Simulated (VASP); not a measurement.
# SnSe2 (P-3m1) in VASP: settings compared

SnSe2 is run at these levels: B3LYP, PBE, PBE0; tasks: single point.

All numbers are computed with VASP 6.6.1; they aren't measurements. Logs are shortened: lines on timing, memory, paths and dates and some standing lists are left out, and cuts for length are marked.

## (1) The cell of the first run

It takes space group P-3m1 (No. 164, trigonal). The conventional cell has a = 3.811 Å, b = 3.811 Å, c = 6.136 Å, α = 90.00°, β = 90.00°, γ = 120.00°. Within 3.5 Å of Sn (site symmetry -3m) lie 6 Se at 2.68 Å. Within 3.5 Å of Se (site symmetry 3m) lie 3 Sn at 2.68 Å.

## (2) Single point, B3LYP

POSCAR

```
SnSe2
1.0
    3.8110000000      0.0000000000      0.0000000000
   -1.9055000000      3.3004230000      0.0000000000
    0.0000000000      0.0000000000      6.1360000000
Sn Se
1 2
Direct
    0.0000000000      0.0000000000      0.0000000000
    0.3333333333      0.6666666667      0.2490000000
    0.6666666667      0.3333333333      0.7510000000
```

INCAR.step1

```
SYSTEM = SnSe2
PREC     = Accurate       ! precision mode
ENCUT    = 400            ! plane-wave cutoff, eV
EDIFF    = 1E-5           ! SCF threshold, eV
ISMEAR   = 0              ! smearing method
SIGMA    = 0.01           ! smearing width, eV
LREAL    = .False.        ! projectors in reciprocal space
LASPH    = .True.         ! aspherical terms in the spheres
NELM     = 120            ! most SCF steps
ALGO     = Normal         ! electronic algorithm
ISIF     = 2              ! what is computed and relaxed
LWAVE    = .True.         ! write WAVECAR
LCHARG   = .False.        ! write CHGCAR
NBANDS   = 20             ! bands
GGA      = PE             ! functional
GGA_COMPAT= .False.
```

INCAR.step2

```
SYSTEM = SnSe2
PREC     = Accurate       ! precision mode
ENCUT    = 400            ! plane-wave cutoff, eV
EDIFF    = 1E-6           ! SCF threshold, eV
ISMEAR   = 0              ! smearing method
SIGMA    = 0.01           ! smearing width, eV
LREAL    = .False.        ! projectors in reciprocal space
LASPH    = .True.         ! aspherical terms in the spheres
NELM     = 120            ! most SCF steps
ALGO     = Normal         ! electronic algorithm
ISIF     = 2              ! what is computed and relaxed
LWAVE    = .False.        ! write WAVECAR
LCHARG   = .False.        ! write CHGCAR
GGA      = B3             ! functional
LHFCALC  = .True.         ! exact exchange
AEXX     = 0.2            ! exact-exchange fraction
AGGAX    = 0.72         
AGGAC    = 0.81         
ALDAC    = 0.19         
PRECFOCK = Normal       
NBANDS   = 20             ! bands
ISTART   = 1            
GGA_COMPAT= .False.
```

KPOINTS

```
regular mesh
0
Gamma
  3 3 2
  0 0 0
```

Potentials or basis: VASP PAW PBE potentials, release 64 (Sn_d, Se).

Command:

```
$ cat potpaw_PBE.64/Sn_d/POTCAR potpaw_PBE.64/Se/POTCAR > POTCAR
$ cp INCAR.step1 INCAR
$ mpirun -np 1 vasp_std > vasp.out
$ cp INCAR.step2 INCAR
$ mpirun -np 1 vasp_std > vasp.out
```

OUTCAR:

```text
SYSTEM = SnSe2
   PREC = Accurate
   ENCUT = 400
   EDIFF = 1E-6
   ISMEAR = 0
   LREAL = .False.
   LASPH = .True.
   NELM = 120
   ISIF = 2
   GGA = B3
   LHFCALC = .True.
   AEXX = 0.2
   PRECFOCK = Normal
   ISTART = 1

 ion  position               nearest neighbor table
   1  0.000  0.000  0.000-   2 2.68   3 2.68   3 2.68   2 2.68   3 2.68   2 2.68
   2  0.333  0.667  0.249-   1 2.68   1 2.68   1 2.68
   3  0.667  0.333  0.751-   1 2.68   1 2.68   1 2.68

  LATTYP: Found a hexagonal cell.
 ALAT       =     3.8110000000
 C/A-ratio  =     1.6100760955

  Lattice vectors:

 A1 = (   3.8110000000,   0.0000000000,   0.0000000000)
 A2 = (  -1.9055000000,   3.3004230000,   0.0000000000)
 A3 = (   0.0000000000,   0.0000000000,   6.1360000000)

Analysis of symmetry for initial positions (statically):
=====================================================================
 Subroutine PRICEL returns:
 Original cell was already a primitive cell.

 Routine SETGRP: Setting up the symmetry group for a
 hexagonal supercell.

 Subroutine GETGRP returns: Found 12 space group operations
 (whereof 12 operations were pure point group operations)
 out of a pool of 24 trial point group operations.

The static configuration has the point symmetry D_3d.

Analysis of symmetry for dynamics (positions and initial velocities):
=====================================================================
 Subroutine PRICEL returns:
 Original cell was already a primitive cell.

 Routine SETGRP: Setting up the symmetry group for a
 hexagonal supercell.

 Subroutine GETGRP returns: Found 12 space group operations
 (whereof 12 operations were pure point group operations)
 out of a pool of 24 trial point group operations.

The dynamic configuration has the point symmetry D_3d.

 Subroutine INISYM returns: Found 12 space group operations
 (whereof 12 operations are pure point group operations),
 and found     1 'primitive' translations

----------------------------------------------------------------------------------------

                                     Primitive cell

  volume of cell :      77.1781

  direct lattice vectors                    reciprocal lattice vectors
     3.811000000  0.000000000  0.000000000     0.262398321  0.151495733  0.000000000
    -1.905500000  3.300423000  0.000000000     0.000000000  0.302991465  0.000000000
     0.000000000  0.000000000  6.136000000     0.000000000  0.000000000  0.162972621

  length of vectors
     3.811000000  3.811000161  6.136000000     0.302991478  0.302991465  0.162972621

  position of ions in fractional coordinates (direct lattice)
     0.000000000  0.000000000  0.000000000
     0.333333333  0.666666667  0.249000000
     0.666666667  0.333333333  0.751000000

  ion indices of the primitive-cell ions
   primitive index   ion index
                 1           1
                 2           2
                 3           3

----------------------------------------------------------------------------------------

 KPOINTS: regular mesh

Automatic generation of k-mesh.
 Grid dimensions read from file:
 generate k-points for:    3    3    2

 Generating k-lattice:

  Cartesian coordinates                     Fractional coordinates (reciprocal lattice)
     0.087466107  0.050498578  0.000000000     0.333333333  0.000000000  0.000000000
     0.000000000  0.100997155  0.000000000     0.000000000  0.333333333  0.000000000
     0.000000000  0.000000000  0.081486310     0.000000000  0.000000000  0.500000000

  Length of vectors
     0.100997159  0.100997155  0.081486310

  Shift w.r.t. Gamma in fractional coordinates (k-lattice)
     0.000000000  0.000000000  0.000000000

 Subroutine IBZKPT returns following result:
 ===========================================

 Found      6 irreducible k-points:

 Following reciprocal coordinates:
            Coordinates               Weight
  0.000000  0.000000  0.000000      1.000000
  0.333333  0.000000  0.000000      6.000000
  0.333333  0.333333  0.000000      2.000000
  0.000000  0.000000  0.500000      1.000000
  0.333333  0.000000  0.500000      6.000000
  0.333333  0.333333  0.500000      2.000000
   k-points           NKPTS =      6   k-points in BZ     NKDIM =     18   number of bands    NBANDS=     20
   number of dos      NEDOS =    301   number of ions     NIONS =      3
   total plane-waves  NPLWV =  31360
   dimension x,y,z NGX =    28 NGY =   28 NGZ =   40
   dimension x,y,z NGXF=    56 NGYF=   56 NGZF=   80
   ions per type =               1   2
   NGX,Y,Z   is equivalent  to a cutoff of  12.21, 12.21, 10.84 a.u.
   NGXF,Y,Z  is equivalent  to a cutoff of  24.43, 24.43, 21.67 a.u.
 SYSTEM =  SnSe2
   PREC   = accura    normal or accurate (medium, high low for compatibility)
   ISTART =      1    job   : 0-new  1-cont  2-samecut
   ICHARG =      0    charge: 1-file 2-atom 10-const
   ISPIN  =      1    spin polarized calculation?
   LNONCOLLINEAR =      F non collinear calculations
   LSORBIT =      F    spin-orbit coupling
   LASPH  =      T    aspherical Exc in radial PAW
   ENCUT  =  400.0 eV  29.40 Ry    5.42 a.u.   6.21  6.21 10.01*2*pi/ulx,y,z
   NELM   =    120;   NELMIN=  2; NELMDL=  0     # of ELM steps
   EDIFF  = 0.1E-05   stopping-criterion for ELM
   LREAL  =      F    real-space projection
   EDIFFG = 0.1E-04   stopping-criterion for IOM
   NSW    =      0    number of steps for IOM
   IBRION =     -1    ionic relax: 0-MD 1-quasi-New 2-CG
   NFREE  =      0    steps in history (QN), initial steepest desc. (CG)
   ISIF   =      2    stress and relaxation
   ISYM   =      3    0-nonsym 1-usesym 2-fastsym
   POTIM  = 0.5000    time-step for ionic-motion
   TEBEG  =    0.0;   TEEND  =   0.0 temperature during run
   PSTRESS=    0.0 pullay stress
   NELECT =      26.0000    total number of electrons
   NUPDOWN=      -1.0000    fix difference up-down
   EMIN   =  10.00;   EMAX   =-10.00  energy-range for DOS
   EFERMI =   0.00;   METHOD = LEGACY
   ISMEAR =     0;   SIGMA  =   0.01  broadening in eV -4-tet -1-fermi 0-gaus
   EFERMI_NEDOS =   21; number of points for ismear=-14 and -15
   IALGO  =     38    algorithm
   IMIX   =      1    mixing-type and parameters
     AMIX     =   0.40;   BMIX     =  1.00
     AMIX_MAG =   1.60;   BMIX_MAG =  1.00
  volume/ion in A,a.u.               =      25.73       173.61
  Fermi-wavevector in a.u.,A,eV,Ry     =   1.139116  2.152617 17.654721  1.297585
  Thomas-Fermi vector in A             =   2.275820
   LORBIT       =      0    0 simple, 1 ext, 2 COOP (PROOUT), +10 PAW based schemes
   GGA     = B3    functional components
   LHFCALC =     T    Hartree Fock is set to
   PRECFOCK=normal    Normal, Fast or Accurate (Low or Medium for compatibility)
   ENCUT4O =  -1.0   cutoff for four orbital integrals eV
   NKREDX  =     1    reduce k-point grid by
   NKREDY  =     1    reduce k-point grid by
   NKREDZ  =     1    reduce k-point grid by
   AEXX    =    0.2000 exact exchange contribution
   HFSCREEN=    0.0000 screening length (either q_TF or 0.3 A-1)
   HFSCREENC=   0.0000 screening length for correlation (either q_TF or 0.3 A-1)
   ENCUTFOCK=  -1.0 apply spherical cutoff to Coloumb kernel
   IVDW    =     0    specifies the selected vdW correction
   LEPSILON=     F    determine dielectric tensor
   LRPA    =     F    only Hartree local field effects (RPA)
 non-spin polarized calculation
 Gauss-broadening in eV      SIGMA  =   0.01
  energy-cutoff  :      400.00
  volume of cell :       77.18
 maximum number of plane-waves:      1422
 NGX is ok and might be reduce to    28

 number of electron      26.0000016 magnetization

 Free energy of the ion-electron system (eV)
  ---------------------------------------------------
  ext. energy  EPLUGINS =         0.00000000
  ---------------------------------------------------
  free energy    TOTEN  =       -13.20681252 eV

  energy without entropy =      -13.20681252  energy(sigma->0) =      -13.20681252

 E-fermi :   3.7345     XC(G=0):  -7.5129

 val. band max:        3.6320059975   @ k =   0.0000   0.0000   0.0000
 cond. band min:       5.9302425734   @ k =   0.0000   0.0000   0.0000
 fundamental gap:      2.2982365759
 Fermi energy:         3.7345189612

 k-point     1 :       0.0000    0.0000    0.0000
  band No.  band energies     occupation
      1     -19.3723      2.00000
      2     -19.3723      2.00000
      3     -19.3196      2.00000
      4     -19.2995      2.00000
      5     -19.2995      2.00000
      6     -11.4240      2.00000
[... 12 lines left out ...]
     19      14.2185      0.00000
     20      14.2185      0.00000

 k-point     2 :       0.3333    0.0000    0.0000
  band No.  band energies     occupation
      1     -19.4222      2.00000
      2     -19.3597      2.00000
      3     -19.3164      2.00000
      4     -19.2898      2.00000
      5     -19.2794      2.00000
      6     -10.3349      2.00000
[... 12 lines left out ...]
     19      14.2248      0.00000
     20      15.0507      0.00000

 k-point     3 :       0.3333    0.3333    0.0000
  band No.  band energies     occupation
      1     -19.4006      2.00000
      2     -19.4006      2.00000
      3     -19.2914      2.00000
      4     -19.2914      2.00000
      5     -19.2867      2.00000
      6      -9.1399      2.00000
[... 12 lines left out ...]
     19      13.6367      0.00000
     20      13.6367      0.00000

 k-point     4 :       0.0000    0.0000    0.5000
  band No.  band energies     occupation
      1     -19.3724      2.00000
      2     -19.3724      2.00000
      3     -19.3194      2.00000
      4     -19.2996      2.00000
      5     -19.2996      2.00000
      6     -11.2370      2.00000
[... 12 lines left out ...]
     19      13.6199      0.00000
     20      13.6199      0.00000

 k-point     5 :       0.3333    0.0000    0.5000
  band No.  band energies     occupation
      1     -19.4224      2.00000
      2     -19.3598      2.00000
      3     -19.3164      2.00000
      4     -19.2897      2.00000
      5     -19.2794      2.00000
      6     -10.1772      2.00000
[... 12 lines left out ...]
     19      14.9105      0.00000
     20      15.1617      0.00000

 k-point     6 :       0.3333    0.3333    0.5000
  band No.  band energies     occupation
      1     -19.4007      2.00000
      2     -19.4007      2.00000
      3     -19.2914      2.00000
      4     -19.2914      2.00000
      5     -19.2866      2.00000
      6      -9.1245      2.00000
[... 12 lines left out ...]
     19      14.2917      0.00000
     20      14.3891      0.00000

------------------------ aborting loop because EDIFF is reached ----------------------------------------

  FORCE on cell =-STRESS in cart. coord.  units (eV):
  Direction    XX          YY          ZZ          XY          YZ          ZX
  --------------------------------------------------------------------------------------
  -------------------------------------------------------------------------------------
  Total        4.1875592      4.1875597      2.5720466     -0.0000000     -0.0000000     -0.0000000
  in kB       86.9315937     86.9316035     53.3943752     -0.0000000     -0.0000000     -0.0000000
  external PRESSURE =      75.7525242 kB  Pullay stress =       0.0000000 kB

 VOLUME and BASIS-vectors are now :
 -----------------------------------------------------------------------------
  energy-cutoff  :      400.00
  volume of cell :       77.18
      direct lattice vectors                 reciprocal lattice vectors
     3.811000000  0.000000000  0.000000000     0.262398321  0.151495733  0.000000000
    -1.905500000  3.300423000  0.000000000     0.000000000  0.302991465  0.000000000
     0.000000000  0.000000000  6.136000000     0.000000000  0.000000000  0.162972621

 POSITION                                       TOTAL-FORCE (eV/Angst)
 -----------------------------------------------------------------------------------
      0.00000      0.00000      0.00000        -0.000000      0.000000      0.000000
     -0.00000      2.20028      1.52786        -0.000000      0.000000      0.558560
      1.90550      1.10014      4.60814         0.000000     -0.000000     -0.558560
 -----------------------------------------------------------------------------------
    total drift:                               -0.000000      0.000001      0.000001

  FREE ENERGIE OF THE ION-ELECTRON SYSTEM (eV)
  ---------------------------------------------------
  free  energy   TOTEN  =       -13.2068125179 eV

  energy  without entropy=      -13.2068125179  energy(sigma->0) =      -13.20681252
```

Wall time 3.9 min (1 thread of Intel Xeon (Emerald Rapids), shared host); peak memory 0.18 GiB.

Results:

| Quantity | Value |
| --- | --- |
| Free energy | -13.2068 eV |
| Pressure | 7.6 GPa |
| Largest force | 0.559 eV/Å |
| Band gap on the k mesh | 2.30 eV |

Forces in eV/Å, atoms in the order of the input:
```
Sn   0.000  0.000  0.000
Se   0.000  0.000  0.559
Se   0.000  0.000 -0.559
```

Stress tensor (GPa, compression positive):
```
8.69 0.00 0.00
0.00 8.69 0.00
0.00 0.00 5.34
```

Caveat: the k points lie up to 0.63 Å⁻¹ apart; the PAW data sets were made with another functional, which shifts forces and pressure a little; spin-orbit coupling is left out, which moves the levels of the heavy elements; this functional lacks dispersion, which binds layers or chains, so the pressure and a relaxed spacing across them are unreliable. A k mesh can miss the band edges.

## (3) Single point, PBE

INCAR

```
  ALGO = Normal
  EDIFF = 1E-6
  ENCUT = 500
  GGA = PE
  GGA_COMPAT = False
  ISIF = 2
  ISMEAR = 0
  LASPH = True
  LCHARG = False
  LREAL = False
  LWAVE = False
  NBANDS = 20
  NELM = 120
  PREC = Accurate
  SIGMA = 0.01
```

KPOINTS

```
k-points
0
Gamma
  3 3 2
```

POSCAR is that of step 2.

Potentials or basis: VASP PAW PBE potentials, release 64 (Sn_d, Se).

Command:

```
$ cat potpaw_PBE.64/Sn_d/POTCAR potpaw_PBE.64/Se/POTCAR > POTCAR
$ mpirun -np 1 vasp_std > vasp.out
```

It took 13 s on 1 thread of Intel Xeon 8481C, shared host; peak memory 0.18 GiB.

Results (log left out):

```yaml
Free_energy: -11.3536 eV
Pressure: 6.9 GPa
Largest_force: 0.698 eV/Å
Band_gap_on_the_k_mesh: 1.07 eV
```

Forces in eV/Å, atoms in the order of the input:
```
Sn   0.000  0.000  0.000
Se   0.000  0.000  0.698
Se   0.000  0.000 -0.698
```

Stress tensor (GPa, compression positive):
```
7.76 0.00 0.00
0.00 7.76 0.00
0.00 0.00 5.09
```

Levels at points of the mesh, in eV from the valence-band top:
| k point | band 10 | band 11 | band 12 | band 13 | band 14 | band 15 | band 16 | band 17 |
| --- | --- | --- | --- | --- | --- | --- | --- | --- |
| (0.00, 0.00, 0.00) | -0.70 | -0.38 | -0.38 | 0.00 | 1.07 | 2.92 | 4.61 | 4.61 |
| (0.00, 0.00, 0.50) | -0.79 | -0.79 | -0.23 | -0.23 | 2.43 | 2.90 | 4.34 | 4.34 |

Caveat: the k points lie up to 0.63 Å⁻¹ apart; spin-orbit coupling is left out, which moves the levels of the heavy elements; this functional lacks dispersion, which binds layers or chains, so the pressure and a relaxed spacing across them are unreliable.

(Part 1 of 2 ends here.)
